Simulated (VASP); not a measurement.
# Si16C15 (a cell with a defect) in VASP: a series of runs, part 2 of 2

VASP 6.6.1.

**3. Single point, PBE**

INCAR

```
SYSTEM = Si16C15
ALGO = Normal ; EDIFF = 1E-6
ENCUT = 520 ; GGA = PE
GGA_COMPAT = .False. ; ISIF = 2
ISMEAR = -1 ; LASPH = .True.
LCHARG = .False. ; LREAL = Auto
LWAVE = .False. ; NBANDS = 83
NELECT = 122.0 ; NELM = 120
PREC = Accurate ; SIGMA = 0.01
```

KPOINTS

```
k-points
0
Gamma
  1 1 1
  0 0 0
```

POSCAR

```
Si16C15
1.0
   -4.3797050000      4.3797050000     -4.3797050000
    4.3797050000      4.3797050000      4.3797050000
    4.3797050000     -4.3797050000     -4.3797050000
Si C
16 15
Direct
    0.0175471864      0.0038166954      0.7568099906
   -0.0060738109      0.2499212847      0.5041974288
   -0.0060004041      0.5036895179      0.2505398195
    0.0176197940      0.7562900926      0.0044795254
    0.2498650023      0.0007192265      0.4904825782
    0.2459770692      0.2781164485      0.2787039310
    0.2498870358      0.4898563944      0.0012480293
    0.2501852294      0.7440674657      0.7446685336
    0.4957710622     -0.0133215593      0.2402793110
    0.4959387676      0.2397604405     -0.0130418601
    0.5057747040      0.5051493194      0.7602927594
    0.5057131702      0.7597292512      0.5056526638
    0.7484553183      0.0001756968      0.0007979990
    0.7502280405      0.2514984457      0.7494693136
    0.7584429773      0.5095791840      0.5101674656
    0.7502176516      0.7489498722      0.2520593282
    0.1181259925      0.0348274598      0.0355727155
   -0.0041152315      0.2429826895      0.7525621018
   -0.0051352774      0.4962220058      0.4967852858
   -0.0040963946      0.7520011051      0.2436536251
    0.2523951956     -0.0101433772      0.7356380167
    0.2523727055      0.2588828471      0.5144943552
    0.2523832085      0.5138206797      0.2593743186
    0.2523193914      0.7348701568     -0.0096677744
    0.5018557186      0.0087830116      0.4943426555
    0.5019341485      0.4937644202      0.0093609044
    0.5063749727      0.7518464143      0.7523770437
    0.7509916764      0.0015738503      0.2479867936
    0.7510836917      0.2474436064      0.0021622461
    0.7520864990      0.5050925804      0.7534042818
    0.7520328424      0.7528211375      0.5056305162
```

Potentials or basis: VASP PAW PBE potentials, release 64 (Si, C).

Run with:

```sh
> cat potpaw_PBE.64/Si/POTCAR potpaw_PBE.64/C/POTCAR > POTCAR
> mpirun -np 1 vasp_gam > vasp.out
```

OUTCAR:

```text
SYSTEM = Si16C15
   EDIFF = 1E-6
   ENCUT = 520
   GGA = PE
   ISIF = 2
   ISMEAR = -1
   LASPH = .True.
   LREAL = Auto
   NELECT = 122.0
   NELM = 120
   PREC = Accurate

 ion  position               nearest neighbor table
   1  0.018  0.004  0.757-  21 1.88  18 1.89  17 1.89  31 1.94  10 2.96   7 3.01   8 3.05  15 3.06
                             4 3.07   5 3.09   2 3.09  16 3.13
   2  0.994  0.250  0.504-  19 1.89  28 1.89  18 1.90  22 1.91   6 2.96  14 3.03   8 3.06  15 3.07
                             7 3.08   9 3.09   1 3.09  16 3.10  13 3.12   5 3.13   3 3.14
   3  0.994  0.504  0.251-  19 1.89  29 1.89  20 1.90  23 1.91   6 2.96  16 3.03   8 3.06  15 3.07
                             5 3.08  10 3.09   4 3.09  14 3.10  13 3.12   7 3.13   2 3.14
   4  0.018  0.756  0.004-  24 1.88  20 1.89  17 1.89  30 1.94   9 2.96   5 3.01   8 3.05  15 3.06
                             1 3.07   7 3.09   3 3.09  14 3.13
   5  0.250  0.001  0.490-  25 1.88  21 1.88  20 1.90  22 1.90   4 3.01   6 3.05   9 3.07  10 3.08
                            12 3.08   3 3.08   1 3.09  16 3.10  14 3.10  11 3.13   2 3.13
   6  0.246  0.278  0.279-  17 1.76  23 1.83  22 1.83   2 2.96   3 2.96  11 2.99  12 2.99   5 3.05
                             7 3.05  13 3.09
   7  0.250  0.490  0.001-  24 1.88  26 1.88  18 1.90  23 1.90   1 3.01   6 3.05  10 3.07   9 3.08
                            11 3.08   2 3.08   4 3.09  14 3.10  16 3.10  12 3.13   3 3.13
[... 332 lines left out ...]
 [bands above 73 left out]

------------------------ aborting loop because EDIFF is reached ----------------------------------------

  FORCE on cell =-STRESS in cart. coord.  units (eV):
  Direction    XX          YY          ZZ          XY          YZ          ZX
  --------------------------------------------------------------------------------------
  -------------------------------------------------------------------------------------
  Total      -13.3146526    -23.0787429    -23.1154627     -2.7023036     -0.5236441      2.6863031
  in kB      -63.4813062   -110.0343195   -110.2093918    -12.8839834     -2.4966187     12.8076967
  external PRESSURE =     -94.5750058 kB  Pullay stress =       0.0000000 kB

 VOLUME and BASIS-vectors are now :
 -----------------------------------------------------------------------------
  energy-cutoff  :      520.00
  volume of cell :      336.04
      direct lattice vectors                 reciprocal lattice vectors
    -4.379705000  4.379705000 -4.379705000     0.000000000  0.114162940 -0.114162940
     4.379705000  4.379705000  4.379705000     0.114162940  0.114162940  0.000000000
     4.379705000 -4.379705000 -4.379705000     0.114162940  0.000000000 -0.114162940

 POSITION                                       TOTAL-FORCE (eV/Angst)
 -----------------------------------------------------------------------------------
      3.25447     -3.22104     -3.37474         0.014314      0.091159      0.018941
     -1.05029      3.23945     -5.46676        -0.066493      0.118010     -0.048854
     -1.05012      5.46215     -3.24470        -0.071278      0.042719     -0.119248
      3.25478      3.36988      3.21554         0.002964     -0.037706     -0.095225
      1.05698     -1.05068     -3.23935         0.093468     -0.017032     -0.134149
      1.36140      1.07473     -1.07988        -0.343894     -0.035469      0.028087
[... 23 lines left out ...]
      2.21793      2.20638     -4.38145         0.053709     -0.043861     -0.124074
      2.21796      4.37630     -2.21106         0.050375      0.123452      0.043330
 -----------------------------------------------------------------------------------
    total drift:                               -0.032352      0.006013      0.005412

  FREE ENERGIE OF THE ION-ELECTRON SYSTEM (eV)
  ---------------------------------------------------
  free  energy   TOTEN  =      -242.0028701182 eV

  energy  without entropy=     -242.0028701182  energy(sigma->0) =     -242.00287012
```

stdout:

```text
POSCAR found type information on POSCAR SiC
 POSCAR found :  2 types and      31 ions
 scaLAPACK will be used
 LDA part: xc-table for (Slater+PW92), standard interpolation
 POSCAR, INCAR and KPOINTS ok, starting setup
 FFT: planning ... GRIDC
 FFT: planning ... GRID_SOFT
 FFT: planning ... GRID
 WAVECAR not read
 entering main loop
 the old and the new charge density differ
 old charge density:   124.00000 new  122.00000
    0.340E+01
```

It took 35 s on 1 thread of Intel Xeon 8481C, shared host; peak memory 0.38 GiB.

What came out:

```yaml
Free_energy: -242.0029 eV
Largest_force: 3.720 eV/Å
```

Forces on the atoms (eV/Å):
```
Si   0.014  0.091  0.019
Si  -0.066  0.118 -0.049
Si  -0.071  0.043 -0.119
Si   0.003 -0.038 -0.095
Si   0.093 -0.017 -0.134
Si  -0.344 -0.035  0.028
Si   0.092  0.132  0.015
Si   0.073  0.062 -0.062
Si  -0.244  0.180 -0.544
Si  -0.230  0.530 -0.182
Si  -0.076  0.040 -0.013
Si  -0.079  0.011 -0.043
Si  -0.058  0.245 -0.237
Si  -0.013  0.107 -0.014
Si   0.120  0.027 -0.021
Si  -0.013  0.012 -0.109
C    0.572 -2.588  2.610
C   -0.001  0.215  0.063
C    0.018  0.037 -0.040
C   -0.001 -0.060 -0.215
C    0.234 -0.001 -0.197
C   -0.140  0.137 -0.082
C   -0.127  0.085 -0.133
C    0.254  0.210  0.002
C    0.037 -0.021 -0.016
C    0.040  0.022  0.026
C    0.012  0.099 -0.099
C   -0.096  0.089 -0.185
C   -0.103  0.187 -0.092
C    0.054 -0.044 -0.124
C    0.050  0.123  0.043
```

Levels at points of the mesh, in eV from the Fermi level:
```csv
k point,band 59,band 60,band 61,band 62,band 63,band 64
"(0.00, 0.00, 0.00)",-0.72,-0.69,-0.31,1.18,1.47,1.60
```

Caveat: the k points lie up to 1.01 Å⁻¹ apart, too coarse for converged energies, forces and pressures; the cell carries a net charge on a neutralising background, which shifts energy and pressure; the cell is charged against a uniform background, so pressure and absolute levels hang on convention.
